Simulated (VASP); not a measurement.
Crystal: PrScO.

```
CELL_PARAMETERS angstrom
2.11208 1.21941 3.94665
-2.11208 1.21941 3.94665
0.00000 -2.43882 3.94665
ATOMIC_POSITIONS crystal
Pr 0.24768 0.24768 0.24768
Sc 0.94983 0.94983 0.94983
O 0.64666 0.64666 0.64666
```

The cell was generated, and may not be a known phase.

- Program: VASP 6.6.1
- Task: relaxation of cell and atoms
- Functional: PBE
- Potentials or basis: VASP PAW PBE potentials, release 64 (Pr_3, Sc_sv, O), 4f in core
- Cutoff: 600 eV
- k mesh: 6 × 6 × 6
- Occupations: gaussian, width 0.2 eV
- Spin: no spin polarisation

At the start: pressure 8.0 GPa; volume 20.33 Å³/atom.

How do energy, volume and symmetry change on relaxing?

Over 31 steps the energy falls by 1520.6 meV/atom and the volume is 21.41 Å³/atom (+5.3 %); space group R3m (No. 160, to 0.1 Å) before and after.

Step by step:
```
step  energy change (eV)  largest force (eV/Å)  pressure (GPa)  volume (Å³)
   1              0.0000                1.1573            8.03        60.99
   2             -0.4045                0.7838           -4.43        70.14
   3             -0.4118                0.8002           -3.31        68.66
   4             -0.5813                0.6112           -3.02        65.77
   5             -0.7333                0.5120           -2.25        61.33
   6             -0.7454                0.6832           -1.70        59.48
   7             -0.7927                0.6658            1.70        56.29
   8             -0.7936                0.6675            2.45        55.72
   9             -0.8367                0.8000            2.79        55.37
  10             -1.0278                1.3664            3.86        54.32
  11             -1.7599                2.4943            5.05        52.18
  12             -2.6807                3.1001           21.96        47.75
  13             -2.6490                2.1606           11.05        49.25
  14             -2.7386                2.2240           15.42        48.51
  15             -2.7408                2.2612           17.40        48.24
  16             -2.7520                2.2759           17.96        48.25
  17             -2.7705                2.6956           19.76        48.26
  18             -2.7989                2.6951           19.46        48.42
  19             -2.8825                2.6970           18.57        48.91
  20             -3.0429                2.7101           16.79        49.90
  21             -3.3291                2.7586           13.30        51.93
  22             -3.7492                2.8622            7.34        56.14
  23             -4.0590                3.0595            0.42        65.22
  24             -4.1984                2.4223           -1.13        65.44
  25             -4.4392                1.2519           -3.62        66.09
  26             -4.3750                1.7183           -0.88        67.40
  27             -4.5016                0.9057           -3.74        66.55
  28             -4.5486                0.5728            0.41        64.40
  29             -4.5518                0.3256           -0.48        64.81
  30             -4.5568                0.2316           -0.33        64.63
  31             -4.5618                0.0678            0.13        64.23
```

Final structure:
```cif
data_structure
_symmetry_space_group_name_H-M 'P 1'
_symmetry_Int_Tables_number 1
_cell_length_a 4.1136
_cell_length_b 4.1136
_cell_length_c 4.1136
_cell_angle_alpha 75.936
_cell_angle_beta 75.936
_cell_angle_gamma 75.936
_cell_volume 64.23
loop_
_atom_site_label
_atom_site_type_symbol
_atom_site_fract_x
_atom_site_fract_y
_atom_site_fract_z
_atom_site_occupancy
Pr1 Pr 0.35517 0.35517 0.35517 1
Sc1 Sc 0.85609 0.85609 0.85609 1
O1 O 0.63290 0.63290 0.63290 1
```

Caveat: the run has no spin polarisation; the relaxation stopped at a loose force limit of 0.08 eV/Å, so its end isn't a converged minimum.

The PBE cell relaxation behind this (3 atoms in its input) took 30 min (wall time) on one MPI rank of AMD EPYC 7R13 (Zen 3). The command was `mpirun -np 1 vasp_std > vasp.out`. The host was shared with other jobs, which can slow a run.
